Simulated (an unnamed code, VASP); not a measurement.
One calculation of GaP, two programs

```xyz
8
Lattice="3.8927 0.0000 0.0000 -1.9463 3.3712 0.0000 0.0000 0.0000 25.3297" Properties=species:S:1:pos:R:3 pbc="T T T"
P     0.0000    0.0000    7.5000
P     0.0000    2.2474   10.6784
P     1.9463    1.1237   13.8567
P     0.0000    0.0000   17.0351
Ga    0.0000    2.2474    8.2946
Ga    1.9463    1.1237   11.4729
Ga    0.0000    0.0000   14.6513
Ga    0.0000    2.2474   17.8297
```

Alike in both runs: task single point; functional PBE; k mesh 9 × 9 × 3; occupations gaussian, width 0.05 eV; no spin polarisation.

|  | VASP | unnamed code |
| --- | --- | --- |
| version | VASP 6.6.1 | unnamed code |
| potentials or method | VASP PAW PBE potentials, release 64 (P, Ga_d) | scalar-relativistic, plane waves, PAW |
| plane-wave cutoff (eV) | 520 | 420 |
| valence electrons in the cell | 72 | 72 |

```tsv
	VASP	unnamed code	unnamed code less VASP
gap on the k mesh at the Fermi level (eV)	none	none	-
rms of the force components (eV/Å)	0.261	0.260	-0.0010
```

A gap of «none» marks a metal or a gap that the smearing closes. With one functional, cell and mesh, what is left measures potentials, basis and numerics.

Cost of the runs:

|  | VASP | unnamed code |
| --- | --- | --- |
| wall time | not given | 59 s |
| run on | 1 core | 1 thread |
| processor | AMD EPYC 7R43 (Zen 3) | Arm Neoverse V1 |
| launch command | `mpirun -np 1 vasp_std > vasp.out` | `dft run input.yaml --threads 1 --pin off --max-ram 2560MiB --backend cpu --events-out ev --progress --plain --runs-dir out` |

Each time is that of a single run on a host shared with other jobs, which can slow it. A time includes anything else that the run computed. The unnamed code was a development build. These times show the scale of the cost.
